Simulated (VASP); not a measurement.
Wanted: the native input for a VASP 6.6.1 run.

```yaml
Task: single point
Functional: LDA
Potentials_or_basis: VASP PAW LDA potentials, release 64 (S, Hf_pv, Pt)
Cutoff: 400 eV
k_mesh: 12 × 12 × 1
Occupations: gaussian, width 0.04 eV
Spin: no spin polarisation
Dipole_correction: yes
Further_INCAR_settings: ALGO = Normal; EDIFF = 1e-06; NBANDS = 31; NELMDL = -8
```

The structure of HfPtS4 (an interface model) lies in POSCAR:

```
HfPtS4
1.0
    3.5390006607      0.0000000000      0.0000000000
   -1.7695003304      3.0648644762      0.0000000000
    0.0000000000      0.0000000000     23.3400000000
S Hf Pt
4 1 1
Direct
    0.3333333333      0.6666666667      0.3229626380
    0.6666666667      0.3333333333      0.4473379668
    0.0000000000      0.0000000000      0.5725320654
    0.3333333333      0.6666666667      0.6751976739
    0.0000000000      0.0000000000      0.3850823260
    0.6666666667      0.3333333333      0.6238796178
```

The input as run:

INCAR

```
SYSTEM = HfPtS4
PREC = Accurate
ENCUT = 400
EDIFF = 1E-6
ISMEAR = 0
SIGMA = 0.04
LREAL = .FALSE.
LASPH = .TRUE.
NELM = 120
ALGO = Normal
ISIF = 2
LWAVE = .FALSE.
LCHARG = .FALSE.
LDIPOL = .TRUE.
IDIPOL = 3
DIPOL = 0.5 0.5 0.504
GGA = CA
NBANDS = 31
GGA_COMPAT = .FALSE.
NELMDL = -8
```

KPOINTS

```
Automatic mesh
0
G
  12 12 1
  0 0 0
```

Potentials or basis: VASP PAW LDA potentials, release 64 (S, Hf_pv, Pt).

Run with:

```bash
$ cat potpaw_LDA.64/S/POTCAR potpaw_LDA.64/Hf_pv/POTCAR potpaw_LDA.64/Pt/POTCAR > POTCAR
$ mpirun -np 1 vasp_std > vasp.out
```

It gave:

* Largest force: 0.034 eV/Å
* Band gap on the k mesh: 0.85 eV (least direct gap 1.56 eV)

Caveat: spin-orbit coupling is left out, which moves the levels of the heavy elements.

Run time: 2.7 min on 1 thread of Intel Xeon 8481C, on a shared host, peak memory 0.3 GiB.
